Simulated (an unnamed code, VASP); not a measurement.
C in VASP and in the unnamed code

```xyz
6
Lattice="3.9395 0.0000 0.0000 -1.9698 3.4117 0.0000 0.0000 0.0000 3.7887" Properties=species:S:1:pos:R:3 pbc="T T T"
C     2.3522    1.3581    0.6314
C     1.5873    1.3581    3.1572
C     1.9698    0.6956    1.8943
C    -0.3825    2.0536    0.6314
C     0.3825    2.0536    3.1572
C     0.0000    2.7161    1.8943
```

Alike in both runs: task single point; functional PBE; k mesh 6 × 6 × 4; occupations gaussian, width 0.1 eV; collinear spin.

|  | VASP | unnamed code |
| --- | --- | --- |
| version | VASP 6.6.1 | unnamed code |
| potentials or method | VASP PAW PBE potentials, release 64 (C) | scalar-relativistic, plane waves, PAW |
| plane-wave cutoff (eV) | 520 | 420 |
| valence electrons in the cell | 24 | 24 |

VASP gave:

| Property | Result |
| --- | --- |
| gap on the k mesh at the Fermi level (eV) | none |
| pressure (GPa) | 0.4 |
| traceless stress, the component that is largest in VASP (GPa) | 0.10 |
| rms of the force components (eV/Å) | 0.001 |
| net moment per atom (μB) | 0.00 |

Q: What did the unnamed code give for the same quantities?

A: gap on the k mesh at the Fermi level (eV): none; pressure (GPa): 0.0; traceless stress, the component that is largest in VASP (GPa): 0.05; rms of the force components (eV/Å): 0.015; net moment per atom (μB): 0.00.

Atom by atom the forces differ by 0.014 eV/Å (rms over components). A gap of «none» marks a metal or a gap that the smearing closes. The unnamed code's warnings: seeded moment not kept.

The k mesh is coarse, so the values compare programs but aren't converged.

Run times:

- unnamed code: 3.1 s of wall time on 1 thread of an AMD EPYC 9R45 (Zen 5), started by `dft run input.yaml --threads 1 --pin off --max-ram 2560MiB --backend cpu --events-out ev --progress --plain --runs-dir out`.

Each run was timed once on a host shared with other jobs, which can slow it. A time includes anything else that the run computed. The unnamed code was a development build. These times show the scale of the cost.
